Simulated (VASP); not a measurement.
Runs of VASP 6.6.1 on Rh. The structure is that of space group Fm-3m (No. 225), or close to it. The cells are those of the table. 

```tsv
task	cell	k mesh	smearing	gap on the mesh (eV)	pressure (GPa)	relaxed volume (Å³/atom)
relaxation of cell and atoms	relaxed from a = 2.708 Å, angles 60.0°, 1 atom	20 × 20 × 20	fermi-dirac 0.15 eV	none	0.0	14.11
single point	a = 2.761 Å, angles 60.0°, 1 atom	18 × 18 × 18	gaussian 0.1 eV	none	-12.8	-
single point	a = 2.735 Å, angles 60.0°, 1 atom	18 × 18 × 18	gaussian 0.1 eV	none	(b)	-
single point	a = 2.653 Å, angles 60.0°, 1 atom	18 × 18 × 18	gaussian 0.1 eV	none	18.8	-
relaxation of cell and atoms	relaxed from a = 2.712 Å, angles 60.0°, 1 atom	18 × 18 × 18	gaussian 0.1 eV	none	0.0	(c)
single point	a = 2.712 Å, angles 60.0°, 1 atom	8 × 8 × 8	gaussian 0.1 eV	none	-0.2	-
single point	a = 2.624 Å, angles 60.0°, 1 atom	18 × 18 × 18	gaussian 0.1 eV	none	(a)	-
single point	a = 2.787 Å, angles 60.0°, 1 atom	18 × 18 × 18	gaussian 0.1 eV	none	-17.6	-
single point	a = 2.681 Å, angles 60.0°, 1 atom	18 × 18 × 18	gaussian 0.1 eV	none	8.6	-
single point	a = 2.712 Å, angles 60.0°, 1 atom	20 × 20 × 20	fermi-dirac 0.15 eV	none	0.1	-
single point	a = 2.708 Å, angles 60.0°, 1 atom	18 × 18 × 18	gaussian 0.1 eV	none	0.1	-
```

Alike in all rows: level PBE; potentials or basis VASP PAW PBE potentials, release 64 (Rh_pv); no spin polarisation; cutoff (eV) 500.

Q: Estimate the missing entries.

A: (a) 31.1; (b) -6.9; (c) 14.05.

Caveats: the cell stands under tension (at least some runs); the cell stands under pressure (at least some runs).

A k mesh can miss the band edges, and the runs leave out spin-orbit coupling on Rh.

A gap of «none» marks levels without a gap at the run's occupations.

Wall times: PBE single point (7 runs), 2.9 to 18 s each; PBE cell relaxation (2 runs), 28 to 52 s each. They ran on one MPI rank of AMD EPYC 9R45 (Zen 5). Launch command: `mpirun -np 1 vasp_std > vasp.out`. The times give a sense of scale, and aren't a controlled comparison. The hosts were shared with other jobs.
